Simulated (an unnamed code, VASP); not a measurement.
# TePb: VASP beside the unnamed code

```
Te Pb
1.0
     0.00000    3.22705    3.22705
     3.22705    0.00000    3.22705
     3.22705    3.22705    0.00000
Te Pb
1 1
Direct
  0.50000 0.50000 0.50000
  0.00000 0.00000 0.00000
```

Alike in both runs: task single point; functional LDA; k mesh 6 × 6 × 6; occupations gaussian, width 0.1 eV; no spin polarisation.

|  | VASP | unnamed code |
| --- | --- | --- |
| version | VASP 6.6.1 | unnamed code |
| potentials or method | VASP PAW LDA potentials, release 64 (Te, Pb_d) | scalar-relativistic, plane waves, PAW |
| plane-wave cutoff (eV) | 500 | 420 |
| valence electrons in the cell | 20 | 30 |

|  | VASP | unnamed code | unnamed code less VASP |
| --- | --- | --- | --- |
| gap on the k mesh at the Fermi level (eV) | 0.63 | 0.65 | +0.020 |
| least direct gap on the mesh (eV) | 0.63 | 0.65 | +0.020 |
| pressure (GPa) | -1.5 | -1.5 | -0.06 |

The unnamed code warns that its potentials were made for another functional, while VASP's fit it. LDA's correlation is that of Perdew and Zunger in VASP and of Perdew and Wang (1992) in the unnamed code. VASP's potentials hold 20 valence electrons a cell and the unnamed code's 30, so a difference there can come from the potentials and not from the codes.

Spin-orbit coupling is off throughout.

Cost of the runs:

- unnamed code: 0.96 s of wall time on 2 threads of an Arm Neoverse V1, started by `dft run input.yaml --threads 2 --pin off --max-ram 5120MiB --backend cpu --events-out ev --progress --plain --runs-dir out`.

Each time is that of a single run on a host shared with other jobs, which can slow it. A run may also have computed things that aren't shown. The unnamed code was a development build.
